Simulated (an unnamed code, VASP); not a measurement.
**Two plane-wave programs on Cl**

```
Cl
1.0
     6.43777    0.00000    0.00000
    -3.21888    5.57527    0.00000
     0.00000    0.00000    2.25070
Cl
3
Direct
  0.00000 0.00000 0.00000
  0.33333 0.66667 0.50000
  0.66667 0.33333 0.50000
```

Alike in both runs: task relaxation of cell and atoms; functional PBEsol; k mesh 9 × 9 × 20; occupations gaussian, width 0.1 eV; no spin polarisation.

```csv
,VASP,unnamed code
version,VASP 6.6.1,unnamed code
potentials or method,"VASP PAW PBE potentials, release 64 (Cl)","scalar-relativistic, plane waves, PAW"
plane-wave cutoff (eV),500,420
valence electrons in the cell,21,21
```

|  | VASP | unnamed code | unnamed code less VASP |
| --- | --- | --- | --- |
| gap on the k mesh at the Fermi level, each at its own relaxed structure (eV) | none | none | - |
| relaxed volume (Å³/atom) | 26.43 | 26.64 | +0.201 |
| relaxed length of the cell vector where the two differ most in proportion (Å) | 6.375 | 6.395 | +0.0196 |

VASP's potentials were made for PBE, not for PBEsol. A gap of «none» marks a metal or a gap that the smearing closes.
